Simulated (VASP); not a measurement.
Set up this calculation in VASP 6.6.1, as the native input.

- Task: single point
- Functional: PBE
- Dispersion: D3(BJ)
- Potentials or basis: VASP PAW PBE potentials, release 64 (Ga_d, As)
- Cutoff: 400 eV
- k mesh: 9 × 9 × 1
- Occupations: gaussian, width 0.02 eV
- Spin: no spin polarisation
- Dipole correction: yes
- Further INCAR settings: ALGO = Normal; EDIFF = 1e-06; NBANDS = 16; NELMDL = -8

The structure of GaAs lies in POSCAR:

```
GaAs
1.0
    3.8370000000      0.0000000000      0.0000000000
   -1.9185000000      3.3229394743      0.0000000000
    0.0000000000      0.0000000000     28.0000000000
Ga As
1 1
Direct
    0.3333333333      0.6666666667      0.5051071429
    0.6666666667      0.3333333333      0.4948928571
```

One way to write it, as run:

INCAR

```
PREC = Accurate ; ENCUT = 400
EDIFF = 1E-6 ; ISMEAR = 0
SIGMA = 0.02 ; LREAL = F
LASPH = T ; NELM = 120
ALGO = Normal ; ISIF = 2
LWAVE = F ; LCHARG = F
LDIPOL = T ; IDIPOL = 3
DIPOL = 0.5 0.5 0.500 ; GGA = PE
IVDW = 12 ; NBANDS = 16
GGA_COMPAT = F ; NELMDL = -8
```

KPOINTS

```
Automatic mesh
0
Gamma
  9 9 1
```

Potentials or basis: VASP PAW PBE potentials, release 64 (Ga_d, As).

Run with:

```console
$ cat potpaw_PBE.64/Ga_d/POTCAR potpaw_PBE.64/As/POTCAR > POTCAR
$ mpirun -np 1 vasp_std > vasp.out
```

It gave:

```json
{"Largest force": "0.626 eV/Å", "Band gap on the k mesh": "1.75 eV (least direct gap 2.11 eV)", "Dispersion energy per atom": "-0.149 eV"}
```

Wall time 2.4 min on 1 thread of Intel Xeon 8481C, with other jobs on the host, peak memory 0.39 GiB.
